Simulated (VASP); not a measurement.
Input of a VASP 6.6.1 run:

The input INCAR:

```
SYSTEM = Ti2Al2S
PREC = Accurate
ENCUT = 400
EDIFF = 1E-6
ISMEAR = 0
SIGMA = 0.1
LREAL = .FALSE.
LASPH = .TRUE.
NELM = 120
ALGO = Normal
ISIF = 2
LWAVE = .FALSE.
LCHARG = .TRUE.
LDIPOL = .TRUE.
IDIPOL = 3
DIPOL = 0.5 0.5 0.488
LELF = .TRUE.
LVHAR = .TRUE.
LVACPOTAV = .TRUE.
NBANDS = 26
GGA_COMPAT = .FALSE.
NELMDL = -8
```

File KPOINTS:

```
regular mesh
0
G
  6 6 1
  0 0 0
```

File POSCAR:

```
Ti2Al2S
1.0
    3.0180000000      0.0000000000      0.0000000000
    0.0000000000      3.0180000000      0.0000000000
    0.0000000000      0.0000000000     19.5270000000
Ti Al S
2 2 1
Direct
    0.5000000000      0.5000000000      0.4024683771
    0.5000000000      0.5000000000      0.5570236083
    0.0000000000      0.0000000000      0.3251907615
    0.0000000000      0.0000000000      0.4797459927
    0.5000000000      0.5000000000      0.6748092385
```

Potentials or basis: VASP PAW LDA potentials, release 64 (Ti_sv, Al, S).

Command:

```sh
$ cat potpaw_LDA.64/Ti_sv/POTCAR potpaw_LDA.64/Al/POTCAR potpaw_LDA.64/S/POTCAR > POTCAR
$ mpirun -np 1 vasp_std > vasp.out
```

(1) What does it give for the largest force?

(2) Predict the band gap on the k mesh.

## Answers

(1) 2.596 eV/Å.

(2) zero (bands 18 and 19 overlap by 0.56 eV).

The LDA single point behind this (5 atoms in its input) needed 51 s of wall time on one MPI rank of Intel Xeon 8481C. The host was shared with other jobs.
